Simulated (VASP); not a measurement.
Set up this calculation in VASP 6.6.1, as the native input.

| Property | Result |
| --- | --- |
| Task | single point |
| Functional | LDA |
| Potentials or basis | VASP PAW LDA potentials, release 64 (Sc_sv, F) |
| Cutoff | 600 eV |
| k mesh | 6 × 6 × 6 |
| Occupations | gaussian, width 0.01 eV |
| Spin | no spin polarisation |
| Dipole correction | no |
| Further INCAR settings | ALGO = Normal; EDIFF = 1e-06; NBANDS = 24 |

The structure of ScF3 lies in POSCAR:

```
ScF3
1.0
    3.8739778813      0.0000000000      0.0000000000
    0.0000000000      3.8739778813      0.0000000000
    0.0000000000      0.0000000000      3.8739778813
Sc F
1 3
Direct
    0.0000000000      0.0000000000      0.0000000000
    0.5000000000      0.0000000000      0.0000000000
    0.0000000000      0.5000000000      0.0000000000
    0.0000000000      0.0000000000      0.5000000000
```

The input as run:

INCAR

```
PREC = Accurate
ENCUT = 600
EDIFF = 1E-6
ISMEAR = 0
SIGMA = 0.01
LREAL = F
LASPH = T
NELM = 120
ALGO = Normal
ISIF = 2
LWAVE = F
LCHARG = T
GGA = CA
LELF = T
LVHAR = T
NBANDS = 24
GGA_COMPAT = F
```

KPOINTS

```
regular mesh
0
Gamma
  6 6 6
```

Potentials or basis: VASP PAW LDA potentials, release 64 (Sc_sv, F).

The run is started by

```sh
$ cat potpaw_LDA.64/Sc_sv/POTCAR potpaw_LDA.64/F/POTCAR > POTCAR
$ mpirun -np 1 vasp_std > vasp.out
```

It gave:

The pressure is 10.5 GPa and the band gap on the k mesh is 6.71 eV (least direct gap 7.23 eV).

Caveat: the cell stands under pressure.

It took 67 s on 1 thread of Intel Xeon 8481C (shared host), peak memory 0.17 GiB.
